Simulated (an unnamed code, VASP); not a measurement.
## One calculation of Al, two programs

```
CELL_PARAMETERS angstrom
2.92132 0.00000 0.00000
-1.46066 2.52994 0.00000
0.00000 0.00000 4.75325
ATOMIC_POSITIONS crystal
Al 0.66667 0.33333 0.75000
Al 0.33333 0.66667 0.25000
```

Change from the starting cell: strain +0.025 along x and y, +0.025 along z, atoms carried along.

Alike in both runs: task single point; functional PBEsol; k mesh 24 × 24 × 14; occupations gaussian, width 0.15 eV; no spin polarisation.

|  | VASP | unnamed code |
| --- | --- | --- |
| version | VASP 6.6.1 | unnamed code |
| potentials or method | VASP PAW PBE potentials, release 64 (Al) | scalar-relativistic, plane waves, PAW |
| plane-wave cutoff (eV) | 520 | 420 |
| valence electrons in the cell | 6 | 6 |

|  | VASP | unnamed code | unnamed code less VASP |
| --- | --- | --- | --- |
| gap on the k mesh at the Fermi level (eV) | none | none | - |
| pressure (GPa) | -4.9 | -4.9 | -0.04 |
| traceless stress, the component that is largest in VASP (GPa) | 0.64 | 0.63 | -0.006 |

VASP's potentials were made for PBE, not for PBEsol. A gap of «none» marks a metal or a gap that the smearing closes. With one functional, cell and mesh, what is left measures potentials, basis and numerics.

Cost of the runs:

|  | VASP | unnamed code |
| --- | --- | --- |
| wall time | not given | 7.4 s |
| run on | 1 core | 2 threads |
| processor | AMD EPYC 7R43 (Zen 3) | AMD EPYC (Zen 3) |
| launch command | `mpirun -np 1 vasp_std > vasp.out` | `dft run input.yaml --threads 2 --pin off --max-ram 5120MiB --backend cpu --events-out ev --progress --plain --runs-dir out` |

Each time is that of a single run on a host shared with other jobs, which can slow it. A run may also have computed things that aren't shown. The unnamed code was a development build.
